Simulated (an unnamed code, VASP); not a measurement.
# Sc2GeTe2: VASP beside the unnamed code

```
CELL_PARAMETERS angstrom
5.04185 0.00000 0.00000
0.00000 5.04185 0.00000
0.00000 0.00000 8.30524
ATOMIC_POSITIONS crystal
Sc 0.00000 0.00000 0.18559
Sc 0.00000 0.00000 0.81441
Ge 0.00000 0.00000 0.50000
Te 0.00000 0.50000 0.00000
Te 0.50000 0.00000 0.00000
```

Alike in both runs: functional PBE; k mesh 8 × 8 × 6; occupations gaussian, width 0.1 eV; no spin polarisation.

The unnamed code relaxed the structure, and its values are those at the end. VASP's run is a single point on that final structure, the one shown.

```csv
,VASP,unnamed code
version,VASP 6.6.1,unnamed code
potentials or method,"VASP PAW PBE potentials, release 64 (Sc_sv, Ge_d, Te)","scalar-relativistic, plane waves, PAW"
plane-wave cutoff (eV),520,420
valence electrons in the cell,48,68
```

|  | VASP | unnamed code | unnamed code less VASP |
| --- | --- | --- | --- |
| gap on the k mesh at the Fermi level (eV) | none | none | - |
| pressure (GPa) | 0.0 | 0.0 | -0.05 |
| rms of the force components (eV/Å) | 0.003 | 0.000 | -0.0027 |

A gap of «none» marks a metal or a gap that the smearing closes. VASP's potentials hold 48 valence electrons a cell and the unnamed code's 68, so a difference there can come from the potentials and not from the codes.

Neither program's run includes spin-orbit coupling.

How long it took:

|  | VASP | unnamed code |
| --- | --- | --- |
| wall time | not given | 6.6 min |
| run on | 1 core | 1 thread |
| processor | Intel Xeon Platinum 8488C (Sapphire Rapids) | Intel Xeon at 2.5 GHz (Skylake/Cascade Lake) |
| launch command | `mpirun -np 1 vasp_std > vasp.out` | `dft run input.yaml --threads 1 --pin off --max-ram 2560MiB --backend cpu --events-out ev --progress --plain --runs-dir out` |

Each run was timed once on a host shared with other jobs, which can slow it. The unnamed code's time covers its whole relaxation, of 4 steps. The unnamed code was a development build. These times show the scale of the cost.
